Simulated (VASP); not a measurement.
# SnTe (I4/mmm) in VASP: single point with PBEsol

Aim: the single point of SnTe with PBEsol.

Everything below comes from runs of VASP 6.6.1. Logs are shortened: lines on timing, memory, paths and dates and some standing lists are left out, and cuts for length are marked.

**1. The cell of the first run**

Symmetry: I4/mmm, No. 139, tetragonal system. Conventional cell: a = 4.402 Å, b = 4.402 Å, c = 6.293 Å, α = 90.00°, β = 90.00°, γ = 90.00°. Sn (site symmetry 4/mmm) has 6 Te at 3.11 to 3.15 Å within 4.1 Å. Within 4.1 Å of Te (site symmetry 4/mmm) lie 6 Sn at 3.11 to 3.15 Å.

**2. Single point, PBEsol, non-collinear spin, zero start, spin-orbit coupling**

The input, INCAR:

```
SYSTEM = SnTe
ALGO = Normal
EDIFF = 1E-6
ENCUT = 500
GGA = PS
GGA_COMPAT = .FALSE.
ISIF = 2
ISMEAR = 0
LASPH = .TRUE.
LCHARG = .FALSE.
LNONCOLLINEAR = .TRUE.
LORBIT = 11
LORBMOM = .TRUE.
LREAL = .FALSE.
LSORBIT = .TRUE.
LWAVE = .FALSE.
MAGMOM = 0 0 0 0 0 0
NBANDS = 32
NELM = 200
PREC = Accurate
SIGMA = 0.01
```

The input, KPOINTS:

```
k-points
0
G
  8 8 8
  0 0 0
```

The input, POSCAR:

```
SnTe
1.0
    0.0000000000      3.1128795069      3.1466517696
    3.1128795069      0.0000000000      3.1466517696
    3.1128795069      3.1128795069      0.0000000000
Sn Te
1 1
Direct
    0.0000000000      0.0000000000      0.0000000000
    0.5000000000      0.5000000000      0.5000000000
```

Potentials or basis: VASP PAW PBE potentials, release 64 (Sn_d, Te).

Started as:

```console
> cat potpaw_PBE.64/Sn_d/POTCAR potpaw_PBE.64/Te/POTCAR > POTCAR
> mpirun -np 1 vasp_ncl > vasp.out
```

OUTCAR:

```text
SYSTEM = SnTe
   EDIFF = 1E-6
   ENCUT = 500
   GGA = PS
   ISIF = 2
   ISMEAR = 0
   LASPH = .TRUE.
   LNONCOLLINEAR = .TRUE.
   LORBIT = 11
   LREAL = .FALSE.
   LSORBIT = .TRUE.
   NELM = 200
   PREC = Accurate

 ion  position               nearest neighbor table
   1  0.000  0.000  0.000-   2 3.11   2 3.11   2 3.11   2 3.11   2 3.15   2 3.15
   2  0.500  0.500  0.500-   1 3.11   1 3.11   1 3.11   1 3.11   1 3.15   1 3.15

  LATTYP: Found a body centered tetragonal cell.
 ALAT       =     4.4022764167
 C/A-ratio  =     1.4295566529

  Lattice vectors:

 A1 = (  -3.1128795069,   0.0000000000,   3.1466517696)
 A2 = (   3.1128795069,   0.0000000000,   3.1466517696)
 A3 = (   0.0000000000,   3.1128795069,  -3.1466517696)

Analysis of symmetry for initial positions (statically):
=====================================================================
 Subroutine PRICEL returns:
 Original cell was already a primitive cell.

 Routine SETGRP: Setting up the symmetry group for a
 body centered tetragonal supercell.

 Subroutine GETGRP returns: Found 16 space group operations
 (whereof 16 operations were pure point group operations)
 out of a pool of 16 trial point group operations.

The static configuration has the point symmetry D_4h.

Analysis of symmetry for dynamics (positions and initial velocities):
=====================================================================
 Subroutine PRICEL returns:
 Original cell was already a primitive cell.

 Routine SETGRP: Setting up the symmetry group for a
 body centered tetragonal supercell.

 Subroutine GETGRP returns: Found 16 space group operations
 (whereof 16 operations were pure point group operations)
 out of a pool of 16 trial point group operations.

The dynamic configuration has the point symmetry D_4h.

Analysis of structural, dynamic, and magnetic symmetry:
=====================================================================
 Subroutine PRICEL returns:
 Original cell was already a primitive cell.

 Routine SETGRP: Setting up the symmetry group for a
 body centered tetragonal supercell.

 Subroutine GETGRP returns: Found 16 space group operations
 (whereof 16 operations were pure point group operations)
 out of a pool of 16 trial point group operations.

The overall configuration has the point symmetry D_4h.

 Subroutine INISYM returns: Found 16 space group operations
 (whereof 16 operations are pure point group operations),
 and found     1 'primitive' translations

----------------------------------------------------------------------------------------

                                     Primitive cell

  volume of cell :      60.9822

  direct lattice vectors                    reciprocal lattice vectors
     0.000000000  3.112879507  3.146651770    -0.160622986  0.160622986  0.158899057
     3.112879507  0.000000000  3.146651770     0.160622986 -0.160622986  0.158899057
     3.112879507  3.112879507  0.000000000     0.160622986  0.160622986 -0.158899057

  length of vectors
     4.426221434  4.426221434  4.402276417     0.277215435  0.277215435  0.277215435

  position of ions in fractional coordinates (direct lattice)
     0.000000000  0.000000000  0.000000000
     0.500000000  0.500000000  0.500000000

  ion indices of the primitive-cell ions
   primitive index   ion index
                 1           1
                 2           2

----------------------------------------------------------------------------------------

 KPOINTS: k-points

Automatic generation of k-mesh.
 Grid dimensions read from file:
 generate k-points for:    8    8    8

 Generating k-lattice:

  Cartesian coordinates                     Fractional coordinates (reciprocal lattice)
    -0.020077873  0.020077873  0.019862382     0.125000000 -0.000000000  0.000000000
     0.020077873 -0.020077873  0.019862382    -0.000000000  0.125000000  0.000000000
     0.020077873  0.020077873 -0.019862382     0.000000000  0.000000000  0.125000000

  Length of vectors
     0.034651929  0.034651929  0.034651929

  Shift w.r.t. Gamma in fractional coordinates (k-lattice)
     0.000000000  0.000000000  0.000000000

 Subroutine IBZKPT returns following result:
 ===========================================

 Found     59 irreducible k-points:

 Following reciprocal coordinates:
            Coordinates               Weight
  0.000000  0.000000  0.000000      1.000000
  0.125000 -0.000000  0.000000      8.000000
  0.250000 -0.000000  0.000000      8.000000
  0.375000 -0.000000  0.000000      8.000000
  0.500000 -0.000000  0.000000      4.000000
  0.125000  0.125000  0.000000      2.000000
[... 16 lines left out ...]
  0.250000 -0.000000  0.125000     16.000000
  0.375000 -0.000000  0.125000     16.000000
[... 26 lines left out ...]
   ISYM   =      2    0-nonsym 1-usesym 2-fastsym
   POTIM  = 0.5000    time-step for ionic-motion
   TEBEG  =    0.0;   TEEND  =   0.0 temperature during run
   PSTRESS=    0.0 pullay stress
   NELECT =      20.0000    total number of electrons
   NUPDOWN=      -1.0000    fix difference up-down
   EMIN   =  10.00;   EMAX   =-10.00  energy-range for DOS
   EFERMI =   0.00;   METHOD = LEGACY
   ISMEAR =     0;   SIGMA  =   0.01  broadening in eV -4-tet -1-fermi 0-gaus
   EFERMI_NEDOS =   21; number of points for ismear=-14 and -15
   IALGO  =     38    algorithm
   IMIX   =      4    mixing-type and parameters
     AMIX     =   0.40;   BMIX     =  1.00
     AMIX_MAG =   1.60;   BMIX_MAG =  1.00
  volume/ion in A,a.u.               =      30.49       205.76
  Fermi-wavevector in a.u.,A,eV,Ry     =   1.128973  2.133450 17.341728  1.274581
  Thomas-Fermi vector in A             =   2.265665
   LORBIT       =     11    0 simple, 1 ext, 2 COOP (PROOUT), +10 PAW based schemes
   GGA     = PS    functional components
   LHFCALC =     F    Hartree Fock is set to
   AEXX    =    0.0000 exact exchange contribution
   IVDW    =     0    specifies the selected vdW correction
   LEPSILON=     F    determine dielectric tensor
   LRPA    =     F    only Hartree local field effects (RPA)
 Gauss-broadening in eV      SIGMA  =   0.01
  energy-cutoff  :      500.00
  volume of cell :       60.98
 maximum number of plane-waves:      3128
   NGX = 17   NGY = 17   NGZ = 17

 number of electron      20.0000000 magnetization       0.0000000      0.0000000      0.0000000

 number of electron      20.0000009 magnetization       0.0000000      0.0000000     -0.0000000

 number of electron      20.0000009 magnetization      -0.0000000     -0.0000000      0.0000000

 Free energy of the ion-electron system (eV)
  ---------------------------------------------------
  ext. energy  EPLUGINS =         0.00000000
  ---------------------------------------------------
  free energy    TOTEN  =        -8.48057222 eV

  energy without entropy =       -8.48057222  energy(sigma->0) =       -8.48057222

 E-fermi :   6.9857     XC(G=0):  -9.7661

 val. band max:        6.9419454535   @ k =   0.5000  -0.0000   0.0000
 cond. band min:       7.3158886162   @ k =   0.5000  -0.0000   0.0000
 fundamental gap:      0.3739431627
 Fermi energy:         6.9856898865

 k-point     1 :       0.0000    0.0000    0.0000
  band No.  band energies     occupation
      1     -15.2736      1.00000
      2     -15.2736      1.00000
      3     -15.2714      1.00000
      4     -15.2714      1.00000
      5     -14.2421      1.00000
      6     -14.2421      1.00000
[... 829 lines left out ...]
     31      15.0516      0.00000
     32      15.0516      0.00000

 [... further k-points ...]

------------------------ aborting loop because EDIFF is reached ----------------------------------------

  FORCE on cell =-STRESS in cart. coord.  units (eV):
  Direction    XX          YY          ZZ          XY          YZ          ZX
  --------------------------------------------------------------------------------------
  -------------------------------------------------------------------------------------
  Total        0.5822637      0.5822637      0.0284018      0.0000000      0.0000000      0.0000000
  in kB       15.2977305     15.2977305      0.7461952      0.0000000      0.0000000      0.0000000
  external PRESSURE =      10.4472187 kB  Pullay stress =       0.0000000 kB

 VOLUME and BASIS-vectors are now :
 -----------------------------------------------------------------------------
  energy-cutoff  :      500.00
  volume of cell :       60.98
      direct lattice vectors                 reciprocal lattice vectors
     0.000000000  3.112879507  3.146651770    -0.160622986  0.160622986  0.158899057
     3.112879507  0.000000000  3.146651770     0.160622986 -0.160622986  0.158899057
     3.112879507  3.112879507  0.000000000     0.160622986  0.160622986 -0.158899057

 POSITION                                       TOTAL-FORCE (eV/Angst)
 -----------------------------------------------------------------------------------
      0.00000      0.00000      0.00000         0.000000      0.000000      0.000000
      3.11288      3.11288      3.14665        -0.000000     -0.000000     -0.000000
 -----------------------------------------------------------------------------------
    total drift:                                0.000000     -0.000000     -0.000000

  FREE ENERGIE OF THE ION-ELECTRON SYSTEM (eV)
  ---------------------------------------------------
  free  energy   TOTEN  =        -8.4805722232 eV

  energy  without entropy=       -8.4805722232  energy(sigma->0) =       -8.48057222

 orbital moment (x)

 # of ion     p       d       tot
 ----------------------------------------
  1         0.000   0.000   0.000
  2         0.000   0.000   0.000
 ----------------------------------------
            0.000   0.000   0.000

 orbital moment (y)

 # of ion     p       d       tot
 ----------------------------------------
  1         0.000  -0.000  -0.000
  2        -0.000  -0.000  -0.000
 ----------------------------------------
           -0.000  -0.000  -0.000

 orbital moment (z)

 # of ion     p       d       tot
 ----------------------------------------
  1         0.000  -0.000  -0.000
  2         0.000   0.000   0.000
 ----------------------------------------
            0.000  -0.000  -0.000

 Spin-Orbit-Coupling matrix elements

 Ion:    1  E_soc:     -0.0982337
 l=   1
     0.0000000    -0.0101659    -0.0101378
    -0.0101659     0.0000000    -0.0101659
    -0.0101378    -0.0101659     0.0000000
 l=   2
     0.0000000    -0.0012312     0.0000000    -0.0012312    -0.0049858
    -0.0012312     0.0000000    -0.0037379    -0.0012314    -0.0012460
     0.0000000    -0.0037379     0.0000000    -0.0037379     0.0000000
    -0.0012312    -0.0012314    -0.0037379     0.0000000    -0.0012460
    -0.0049858    -0.0012460     0.0000000    -0.0012460     0.0000000
 l=   3
     0.0000000     0.0000000     0.0000000     0.0000000     0.0000000     0.0000000     0.0000000
     0.0000000     0.0000000     0.0000000     0.0000000     0.0000000     0.0000000     0.0000000
     0.0000000     0.0000000     0.0000000     0.0000000     0.0000000     0.0000000     0.0000000
     0.0000000     0.0000000     0.0000000     0.0000000     0.0000000     0.0000000     0.0000000
     0.0000000     0.0000000     0.0000000     0.0000000     0.0000000     0.0000000     0.0000000
     0.0000000     0.0000000     0.0000000     0.0000000     0.0000000     0.0000000     0.0000000
     0.0000000     0.0000000     0.0000000     0.0000000     0.0000000     0.0000000     0.0000000

 Ion:    2  E_soc:     -0.2030454
 l=   1
     0.0000000    -0.0338633    -0.0337801
    -0.0338633     0.0000000    -0.0338633
    -0.0337801    -0.0338633     0.0000000
 l=   2
     0.0000000    -0.0000149     0.0000000    -0.0000149     0.0000072
    -0.0000149     0.0000000     0.0000082    -0.0000135     0.0000018
     0.0000000     0.0000082     0.0000000     0.0000082     0.0000000
    -0.0000149    -0.0000135     0.0000082     0.0000000     0.0000018
     0.0000072     0.0000018     0.0000000     0.0000018     0.0000000
 l=   3
     0.0000000     0.0000000     0.0000000     0.0000000     0.0000000     0.0000000     0.0000000
     0.0000000     0.0000000     0.0000000     0.0000000     0.0000000     0.0000000     0.0000000
     0.0000000     0.0000000     0.0000000     0.0000000     0.0000000     0.0000000     0.0000000
     0.0000000     0.0000000     0.0000000     0.0000000     0.0000000     0.0000000     0.0000000
     0.0000000     0.0000000     0.0000000     0.0000000     0.0000000     0.0000000     0.0000000
     0.0000000     0.0000000     0.0000000     0.0000000     0.0000000     0.0000000     0.0000000
     0.0000000     0.0000000     0.0000000     0.0000000     0.0000000     0.0000000     0.0000000

 total charge

# of ion       s       p       d       tot
------------------------------------------
    1        1.355   0.767   9.990  12.113
    2        1.387   1.959   0.033   3.379
--------------------------------------------------
tot          2.742   2.726  10.024  15.492

 magnetization (x)

# of ion       s       p       d       tot
------------------------------------------
    1       -0.000   0.000  -0.000  -0.000
    2        0.000  -0.000   0.000   0.000
--------------------------------------------------
tot         -0.000  -0.000  -0.000  -0.000

 magnetization (y)

# of ion       s       p       d       tot
------------------------------------------
    1        0.000   0.000   0.000   0.000
    2       -0.000   0.000   0.000   0.000
--------------------------------------------------
tot          0.000   0.000   0.000   0.000

 magnetization (z)

# of ion       s       p       d       tot
------------------------------------------
    1       -0.000   0.000   0.000  -0.000
    2        0.000   0.000  -0.000   0.000
--------------------------------------------------
tot         -0.000   0.000   0.000  -0.000
```

Run time: 3.5 min. Hardware: 1 thread of Oxide Virtual Turin-like, shared host; peak memory 0.37 GiB.

What came out:

| Item | Value |
| --- | --- |
| Free energy | -8.4806 eV |
| Pressure | 1.0 GPa |
| Net moment | 0.00 μB per cell |
| Valence electrons inside the program's atomic spheres | Sn 12.11; Te 3.38 |

Moments on the atoms (μB; x, y, z):
```
Sn  0.00 0.00 0.00
Te  0.00 0.00 0.00
```

Caveat: the PAW data sets were made with another functional, which shifts forces and pressure a little.
